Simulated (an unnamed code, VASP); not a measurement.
# BaTiO3 in VASP and in the unnamed code

```
Ba Ti O
1.0
     2.92196    1.68700    2.39054
    -2.92196    1.68700    2.39054
     0.00000   -3.37399    2.39054
Ba Ti O
1 1 3
Direct
  0.00539 0.00539 0.00539
  0.51954 0.51954 0.51954
  0.48752 0.97113 0.48752
  0.48752 0.48752 0.97113
  0.97113 0.48752 0.48752
```

Change from the starting cell: equal strain along all axes, cell held, atoms relaxed: +3.0 %.

Alike in both runs: functional r2SCAN; k mesh 6 × 6 × 6; occupations gaussian, width 0.02 eV; no spin polarisation; Hubbard terms Ti d U = 4.0 eV.

The unnamed code relaxed the structure, and its values are those at the end. VASP's run is a single point on that final structure, the one shown.

```csv
,VASP,unnamed code
version,VASP 6.6.1,unnamed code
potentials or method,"VASP PAW PBE potentials, release 64 (Ba_sv, Ti_sv, O)","scalar-relativistic, plane waves, PAW"
plane-wave cutoff (eV),520,500
valence electrons in the cell,40,40
```

```csv
,VASP,unnamed code,unnamed code less VASP
gap on the k mesh at the Fermi level (eV),3.43,3.40,-0.030
least direct gap on the mesh (eV),4.00,3.94,-0.061
pressure (GPa),-4.7,-7.9,-3.20
rms of the force components (eV/Å),0.339,0.002,-0.3376
```

VASP's potentials were made for PBE, not for r2SCAN. The programs project onto different local orbitals, so the same U acts differently, and such runs can settle in different states. The unnamed code's warnings: stress scf threshold loose.

Neither program's run includes spin-orbit coupling.

Run times:

|  | VASP | unnamed code |
| --- | --- | --- |
| wall time | not given | 90 s |
| run on | 1 core | 1 thread |
| processor | Intel Xeon Platinum 8259CL (Skylake/Cascade Lake) | Arm Neoverse V2 |
| launch command | `mpirun -np 1 vasp_std > vasp.out` | `dft run input.yaml --threads 1 --pin off --max-ram 2560MiB --backend cpu --events-out ev --progress --plain --runs-dir out` |

Each run was timed once on a shared host, so it is rough. The unnamed code's time covers its whole relaxation, of 6 steps. The unnamed code was a development build.
